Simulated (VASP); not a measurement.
Runs of VASP 6.6.1 on SnO. The structure is that of space group Pmn2_1 (No. 31), or close to it. The cells are those of the table. 

```tsv
cell	gap on the mesh (eV)	pressure (GPa)	largest force (eV/Å)
a = 3.500, b = 6.023, c = 3.494 Å, 4 atoms	(c)	-3.0	0.66
a = 3.409, b = 5.866, c = 3.684 Å, 4 atoms	(a)	-1.3	0.29
a = 3.212, b = 5.527, c = 4.150 Å, 4 atoms	(b)	1.7	0.41
a = 3.120, b = 5.369, c = 4.397 Å, 4 atoms	1.01	2.8	0.69
```

Alike in all rows: task single point; level PBEsol; potentials or basis VASP PAW PBE potentials, release 64 (Sn_d, O); no spin polarisation; k mesh 10 × 6 × 8; cutoff (eV) 520; smearing gaussian 0.05 eV.

Problem. Estimate the missing entries.

Solution. (a) 1.23; (b) 1.14; (c) 1.07.

Caveats: the PAW data sets were made with another functional, which shifts forces and pressure a little; spin-orbit coupling is left out, which moves the levels of the heavy elements; the stress differs along the axes, from -5 to 1 GPa (at least some runs); the stress differs along the axes, from -1 to 5 GPa (at least some runs).

A k mesh can miss the band edges, and the runs leave out spin-orbit coupling on Sn.

Cost: 4 timed runs behind this (PBEsol single point; inputs of 4 atoms) took 4.2 to 5.1 min of wall time each, on one MPI rank of virtual AMD Turin. Launch command: `mpirun -np 1 vasp_std > vasp.out`. The hosts were shared with other jobs.
